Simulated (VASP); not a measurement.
# Ca2TeS: single point with PBE-based global hybrid with 35 % exact exchange

Ca2TeS:

```
S Ca Te
1.0
     4.29734    0.00000    0.00000
     0.00000    4.29734    0.00000
     0.00000    0.00000    6.07693
S Ca Te
1 2 1
Direct
  0.00000 0.00000 0.00000
  0.00000 0.00000 0.50000
  0.50000 0.50000 0.00000
  0.50000 0.50000 0.50000
```

```yaml
Program: VASP 6.6.1
Task: single point
Functional: PBE-based global hybrid with 35 % exact exchange
Potentials_or_basis: VASP PAW PBE potentials, release 64 (S, Ca_sv, Te)
Cutoff: 400 eV
k_mesh: 4 × 4 × 2
Occupations: gaussian, width 0.01 eV
Spin: no spin polarisation
Dipole_correction: no
Grid_for_exact_exchange_PRECFOCK: Normal
Share_of_exact_exchange: 0.35
Further_INCAR_settings: ALGO = Normal; EDIFF = 1e-06; NBANDS = 24
```

```
Pressure               : -0.1 GPa
Band gap on the k mesh : 4.03 eV
```

Stress tensor (GPa, compression positive):
```
-0.20  0.00  0.00
 0.00 -0.20  0.00
 0.00  0.00  0.14
```

Levels at points of the mesh, in eV from the valence-band top:
```tsv
k point	band 12	band 13	band 14	band 15	band 16	band 17	band 18	band 19	band 20	band 21
(0.00, 0.00, 0.00)	-1.22	-1.22	-0.13	0.00	0.00	4.03	5.47	6.09	6.09	6.21
(0.50, 0.00, 0.00)	-2.71	-1.79	-1.77	-1.35	-1.15	6.67	7.26	7.42	7.49	7.52
(0.50, 0.50, 0.00)	-3.03	-1.32	-1.21	-1.21	-1.05	4.13	4.13	6.32	6.95	7.66
(0.00, 0.00, 0.50)	-2.17	-0.99	-0.99	-0.51	-0.51	4.48	5.36	6.59	6.83	6.95
(0.50, 0.00, 0.50)	-3.64	-1.39	-1.36	-1.26	-1.21	6.00	6.72	8.05	8.08	8.11
(0.50, 0.50, 0.50)	-2.49	-2.23	-2.23	-1.96	-1.89	6.42	6.42	6.93	7.10	7.10
```

Run time: 19 min on 1 thread of Intel(R) Xeon(R) Platinum 8259CL CPU @ 2.50GHz (Skylake/Cascade Lake), with other jobs on the host, peak memory 0.21 GiB.

Caveat: the k points lie up to 0.52 Å⁻¹ apart; the PAW data sets were made with another functional, which shifts forces and pressure a little; spin-orbit coupling is left out, which moves the levels of the heavy elements. A k mesh can miss the band edges.
